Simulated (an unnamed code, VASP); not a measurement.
SnO in VASP and in the unnamed code

```
CELL_PARAMETERS angstrom
3.53230 0.00000 0.00000
0.00000 3.53230 0.00000
0.00000 0.00000 5.28998
ATOMIC_POSITIONS crystal
Sn 0.00000 0.50000 0.24253
Sn 0.50000 0.00000 0.75747
O 0.00000 0.00000 0.00000
O 0.50000 0.50000 0.00000
```

Alike in both runs: task single point; functional PBEsol; k mesh 12 × 12 × 10; occupations gaussian, width 0.15 eV; no spin polarisation.

```csv
,VASP,unnamed code
version,VASP 6.6.1,unnamed code
potentials or method,"VASP PAW PBE potentials, release 64 (Sn_d, O)","scalar-relativistic, plane waves, PAW"
plane-wave cutoff (eV),520,520
valence electrons in the cell,40,40
```

|  | VASP | unnamed code | unnamed code less VASP |
| --- | --- | --- | --- |
| gap on the k mesh at the Fermi level (eV) | none | none | - |
| pressure (GPa) | 7.3 | 7.0 | -0.33 |
| traceless stress, the component that is largest in VASP (GPa) | -12.85 | -12.92 | -0.071 |
| rms of the force components (eV/Å) | 0.276 | 0.316 | +0.0394 |

VASP's potentials were made for PBE, not for PBEsol. Atom by atom the forces differ by 0.039 eV/Å (rms over components). A gap of «none» marks a metal or a gap that the smearing closes.

Cost of the runs:

- unnamed code: 23 s of wall time on 1 thread of an Intel Xeon Platinum 8259CL (Skylake/Cascade Lake), started by `dft run input.yaml --threads 1 --pin off --max-ram 2048MiB --backend cpu --events-out ev --progress --plain --runs-dir out`.

Each time is that of a single run on a shared host, so it is rough. A time includes anything else that the run computed. The unnamed code was a development build. These times show the scale of the cost.
